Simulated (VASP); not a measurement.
# SiGe7 (P-43m) in VASP: single point with PBEsol

Aim: the single point of SiGe7 with PBEsol.

Program: VASP 6.6.1. These are calculated values, not measurements. Logs are shortened: lines on timing, memory, paths and dates and some standing lists are left out, and cuts for length are marked.

### 1 The cell of the first run

The structure is cubic, space group P-43m (No. 215). The conventional cell has a = 5.639 Å, b = 5.639 Å, c = 5.639 Å, α = 90.00°, β = 90.00°, γ = 90.00°. Within 3.2 Å of Ge (site symmetry 3m) lie 1 Si at 2.41 Å and 3 Ge at 2.45 Å. Within 3.2 Å of Ge (site symmetry -42m) lie 4 Ge at 2.45 Å. Within 3.2 Å of Si (site symmetry -43m) lie 4 Ge at 2.41 Å.

### 2 Single point, PBEsol

INCAR reads:

```
ALGO = Normal
EDIFF = 1E-7
ENCUT = 520
GGA = PS
ISIF = 2
ISMEAR = 0
LASPH = True
LCHARG = False
LREAL = False
LWAVE = False
NBANDS = 61
NELM = 80
PREC = Accurate
SIGMA = 0.01
```

KPOINTS reads:

```
k-points
0
Gamma
  6 6 6
```

POSCAR reads:

```
SiGe7
1.0
    5.6388618976      0.0000000000      0.0000000000
    0.0000000000     -5.6388618976      0.0000000000
    0.0000000000      0.0000000000     -5.6388618976
Ge Si
7 1
Direct
    0.7470632316      0.7470632316      0.7470632316
    0.2529367684      0.2529367684      0.7470632316
    0.2529367684      0.7470632316      0.2529367684
    0.7470632316      0.2529367684      0.2529367684
    0.5000000000      0.0000000000      0.0000000000
    0.0000000000      0.5000000000      0.0000000000
    0.0000000000      0.0000000000      0.5000000000
    0.5000000000      0.5000000000      0.5000000000
```

Potentials or basis: VASP PAW PBE potentials, release 64 (Ge_d, Si).

Launch:

```bash
> cat potpaw_PBE.64/Ge_d/POTCAR potpaw_PBE.64/Si/POTCAR > POTCAR
> mpirun -np 1 vasp_std > vasp.out
```

OUTCAR:

```text
EDIFF = 1E-7
   ENCUT = 520
   GGA = PS
   ISIF = 2
   ISMEAR = 0
   LASPH = True
   LREAL = False
   NELM = 80
   PREC = Accurate

 ion  position               nearest neighbor table
   1  0.747  0.747  0.747-   8 2.41   6 2.45   7 2.45   5 2.45
   2  0.253  0.253  0.747-   8 2.41   6 2.45   7 2.45   5 2.45
   3  0.253  0.747  0.253-   8 2.41   6 2.45   7 2.45   5 2.45
   4  0.747  0.253  0.253-   8 2.41   6 2.45   7 2.45   5 2.45
   5  0.500  0.000  0.000-   1 2.45   2 2.45   3 2.45   4 2.45
   6  0.000  0.500  0.000-   1 2.45   2 2.45   3 2.45   4 2.45
   7  0.000  0.000  0.500-   1 2.45   2 2.45   3 2.45   4 2.45
   8  0.500  0.500  0.500-   1 2.41   2 2.41   3 2.41   4 2.41

  LATTYP: Found a simple cubic cell.
 ALAT       =     5.6388618976

  Lattice vectors:

 A1 = (   5.6388618976,   0.0000000000,   0.0000000000)
 A2 = (   0.0000000000,  -5.6388618976,   0.0000000000)
 A3 = (   0.0000000000,   0.0000000000,  -5.6388618976)

Analysis of symmetry for initial positions (statically):
=====================================================================
 Subroutine PRICEL returns:
 Original cell was already a primitive cell.

 Routine SETGRP: Setting up the symmetry group for a
 simple cubic supercell.

 Subroutine GETGRP returns: Found 24 space group operations
 (whereof 24 operations were pure point group operations)
 out of a pool of 48 trial point group operations.

The static configuration has the point symmetry T_d .

Analysis of symmetry for dynamics (positions and initial velocities):
=====================================================================
 Subroutine PRICEL returns:
 Original cell was already a primitive cell.

 Routine SETGRP: Setting up the symmetry group for a
 simple cubic supercell.

 Subroutine GETGRP returns: Found 24 space group operations
 (whereof 24 operations were pure point group operations)
 out of a pool of 48 trial point group operations.

The dynamic configuration has the point symmetry T_d .

 Subroutine INISYM returns: Found 24 space group operations
 (whereof 24 operations are pure point group operations),
 and found     1 'primitive' translations

----------------------------------------------------------------------------------------

                                     Primitive cell

  volume of cell :     179.2976

  direct lattice vectors                    reciprocal lattice vectors
     5.638861898  0.000000000  0.000000000     0.177340750  0.000000000  0.000000000
     0.000000000 -5.638861898  0.000000000     0.000000000 -0.177340750  0.000000000
     0.000000000  0.000000000 -5.638861898     0.000000000  0.000000000 -0.177340750

  length of vectors
     5.638861898  5.638861898  5.638861898     0.177340750  0.177340750  0.177340750

  position of ions in fractional coordinates (direct lattice)
     0.747063232  0.747063232  0.747063232
     0.252936768  0.252936768  0.747063232
     0.252936768  0.747063232  0.252936768
     0.747063232  0.252936768  0.252936768
     0.500000000  0.000000000  0.000000000
     0.000000000  0.500000000  0.000000000
     0.000000000  0.000000000  0.500000000
     0.500000000  0.500000000  0.500000000

  ion indices of the primitive-cell ions
   primitive index   ion index
                 1           1
                 2           2
                 3           3
                 4           4
                 5           5
                 6           6
                 7           7
                 8           8

----------------------------------------------------------------------------------------

 KPOINTS: k-points

Automatic generation of k-mesh.
 Grid dimensions read from file:
 generate k-points for:    6    6    6

 Generating k-lattice:

  Cartesian coordinates                     Fractional coordinates (reciprocal lattice)
     0.029556792  0.000000000  0.000000000     0.166666667  0.000000000  0.000000000
     0.000000000 -0.029556792  0.000000000     0.000000000  0.166666667  0.000000000
     0.000000000  0.000000000 -0.029556792     0.000000000  0.000000000  0.166666667

  Length of vectors
     0.029556792  0.029556792  0.029556792

  Shift w.r.t. Gamma in fractional coordinates (k-lattice)
     0.000000000  0.000000000  0.000000000

 Subroutine IBZKPT returns following result:
 ===========================================

 Found     20 irreducible k-points:

 Following reciprocal coordinates:
            Coordinates               Weight
  0.000000  0.000000  0.000000      1.000000
  0.166667  0.000000  0.000000      6.000000
  0.333333  0.000000  0.000000      6.000000
  0.500000  0.000000  0.000000      3.000000
  0.166667  0.166667  0.000000     12.000000
  0.333333  0.166667  0.000000     24.000000
[... 12 lines left out ...]
  0.500000  0.500000  0.333333      6.000000
  0.500000  0.500000  0.500000      1.000000
   k-points           NKPTS =     20   k-points in BZ     NKDIM =     20   number of bands    NBANDS=     61
   number of dos      NEDOS =    301   number of ions     NIONS =      8
   total plane-waves  NPLWV =  74088
   dimension x,y,z NGX =    42 NGY =   42 NGZ =   42
   dimension x,y,z NGXF=    84 NGYF=   84 NGZF=   84
   ions per type =               7   1
   NGX,Y,Z   is equivalent  to a cutoff of  12.38, 12.38, 12.38 a.u.
   NGXF,Y,Z  is equivalent  to a cutoff of  24.77, 24.77, 24.77 a.u.
 SYSTEM =  unknown system
   PREC   = accura    normal or accurate (medium, high low for compatibility)
   ISTART =      0    job   : 0-new  1-cont  2-samecut
   ICHARG =      2    charge: 1-file 2-atom 10-const
   ISPIN  =      1    spin polarized calculation?
   LNONCOLLINEAR =      F non collinear calculations
   LSORBIT =      F    spin-orbit coupling
   LASPH  =      T    aspherical Exc in radial PAW
   ENCUT  =  520.0 eV  38.22 Ry    6.18 a.u.  10.48 10.48 10.48*2*pi/ulx,y,z
   NELM   =     80;   NELMIN=  2; NELMDL= -5     # of ELM steps
   EDIFF  = 0.1E-06   stopping-criterion for ELM
   LREAL  =      F    real-space projection
   EDIFFG = 0.1E-05   stopping-criterion for IOM
   NSW    =      0    number of steps for IOM
   IBRION =     -1    ionic relax: 0-MD 1-quasi-New 2-CG
   NFREE  =      0    steps in history (QN), initial steepest desc. (CG)
   ISIF   =      2    stress and relaxation
   ISYM   =      2    0-nonsym 1-usesym 2-fastsym
   POTIM  = 0.5000    time-step for ionic-motion
   TEBEG  =    0.0;   TEEND  =   0.0 temperature during run
   PSTRESS=    0.0 pullay stress
   NELECT =     102.0000    total number of electrons
   NUPDOWN=      -1.0000    fix difference up-down
   EMIN   =  10.00;   EMAX   =-10.00  energy-range for DOS
   EFERMI =   0.00;   METHOD = LEGACY
   ISMEAR =     0;   SIGMA  =   0.01  broadening in eV -4-tet -1-fermi 0-gaus
   EFERMI_NEDOS =   21; number of points for ismear=-14 and -15
   IALGO  =     38    algorithm
   IMIX   =      4    mixing-type and parameters
     AMIX     =   0.40;   BMIX     =  1.00
     AMIX_MAG =   1.60;   BMIX_MAG =  1.00
  volume/ion in A,a.u.               =      22.41       151.24
  Fermi-wavevector in a.u.,A,eV,Ry     =   1.356491  2.563395 25.035625  1.840067
  Thomas-Fermi vector in A             =   2.483489
   LORBIT       =      0    0 simple, 1 ext, 2 COOP (PROOUT), +10 PAW based schemes
   GGA     = PS    functional components
   LHFCALC =     F    Hartree Fock is set to
   AEXX    =    0.0000 exact exchange contribution
   IVDW    =     0    specifies the selected vdW correction
   LEPSILON=     F    determine dielectric tensor
   LRPA    =     F    only Hartree local field effects (RPA)
 non-spin polarized calculation
 Gauss-broadening in eV      SIGMA  =   0.01
  energy-cutoff  :      520.00
  volume of cell :      179.30
 maximum number of plane-waves:      4853
 NGX is ok and might be reduce to    42
   NGX = 21   NGY = 21   NGZ = 21

 number of electron     101.9999895 magnetization

 Free energy of the ion-electron system (eV)
  ---------------------------------------------------
  ext. energy  EPLUGINS =         0.00000000
  ---------------------------------------------------
  free energy    TOTEN  =       -40.25905294 eV

  energy without entropy =      -40.25905294  energy(sigma->0) =      -40.25905294

 E-fermi :   4.9597     XC(G=0): -10.0456

 val. band max:        4.9074405316   @ k =   0.0000   0.0000   0.0000
 cond. band min:       5.0759595607   @ k =   0.5000   0.5000   0.5000
 fundamental gap:      0.1685190291
 Fermi energy:         4.9596952081

 k-point     1 :       0.0000    0.0000    0.0000
  band No.  band energies     occupation
      1     -19.8021      2.00000
      2     -19.8021      2.00000
      3     -19.8021      2.00000
      4     -19.7865      2.00000
      5     -19.7865      2.00000
      6     -19.7865      2.00000
[... 53 lines left out ...]
     60       7.4548      0.00000
     61       7.4548      0.00000

 k-point     2 :       0.1667    0.0000    0.0000
  band No.  band energies     occupation
      1     -19.8045      2.00000
      2     -19.8037      2.00000
      3     -19.8037      2.00000
      4     -19.7902      2.00000
      5     -19.7875      2.00000
      6     -19.7875      2.00000
[... 53 lines left out ...]
     60       8.0649      0.00000
     61       8.0649      0.00000

 k-point     3 :       0.3333    0.0000    0.0000
  band No.  band energies     occupation
      1     -19.8088      2.00000
      2     -19.8071      2.00000
      3     -19.8071      2.00000
      4     -19.7959      2.00000
      5     -19.7888      2.00000
      6     -19.7888      2.00000
[... 1077 lines left out ...]
     60       8.5806      0.00000
     61       8.8486      0.00000

 k-point    20 :       0.5000    0.5000    0.5000
  band No.  band energies     occupation
      1     -19.7948      2.00000
      2     -19.7948      2.00000
      3     -19.7934      2.00000
      4     -19.7934      2.00000
      5     -19.7934      2.00000
      6     -19.7645      2.00000
[... 53 lines left out ...]
     60       8.5529      0.00000
     61       8.7561      0.00000

------------------------ aborting loop because EDIFF is reached ----------------------------------------

  FORCE on cell =-STRESS in cart. coord.  units (eV):
  Direction    XX          YY          ZZ          XY          YZ          ZX
  --------------------------------------------------------------------------------------
  -------------------------------------------------------------------------------------
  Total       -0.0797698     -0.0797698     -0.0797698     -0.0000000      0.0000000      0.0000000
  in kB       -0.7128119     -0.7128119     -0.7128119     -0.0000000      0.0000000      0.0000000
  external PRESSURE =      -0.7128119 kB  Pullay stress =       0.0000000 kB

 VOLUME and BASIS-vectors are now :
 -----------------------------------------------------------------------------
  energy-cutoff  :      520.00
  volume of cell :      179.30
      direct lattice vectors                 reciprocal lattice vectors
     5.638861898  0.000000000  0.000000000     0.177340750  0.000000000  0.000000000
     0.000000000 -5.638861898  0.000000000     0.000000000 -0.177340750  0.000000000
     0.000000000  0.000000000 -5.638861898     0.000000000  0.000000000 -0.177340750

 POSITION                                       TOTAL-FORCE (eV/Angst)
 -----------------------------------------------------------------------------------
      4.21259     -4.21259     -4.21259        -0.000452      0.000452      0.000452
      1.42628     -1.42628     -4.21259         0.000452     -0.000452      0.000452
      1.42628     -4.21259     -1.42628         0.000452      0.000452     -0.000452
      4.21259     -1.42628     -1.42628        -0.000452     -0.000452     -0.000452
      2.81943      0.00000      0.00000        -0.000000      0.000000      0.000000
      0.00000     -2.81943      0.00000        -0.000000      0.000000      0.000000
      0.00000      0.00000     -2.81943         0.000000      0.000000      0.000000
      2.81943     -2.81943     -2.81943         0.000000      0.000000      0.000000
 -----------------------------------------------------------------------------------
    total drift:                               -0.000000      0.000000     -0.000000

  FREE ENERGIE OF THE ION-ELECTRON SYSTEM (eV)
  ---------------------------------------------------
  free  energy   TOTEN  =       -40.2590529362 eV

  energy  without entropy=      -40.2590529362  energy(sigma->0) =      -40.25905294
```

Wall time 5 min (1 thread of AMD EPYC 7R13, shared host); peak memory 0.32 GiB.

Results:

```
Free energy            : -40.2591 eV
Pressure               : -0.1 GPa
Band gap on the k mesh : 0.17 eV (least direct gap 0.34 eV)
```

Caveat: the PAW data sets were made with another functional, which shifts forces and pressure a little. A k mesh can miss the band edges.
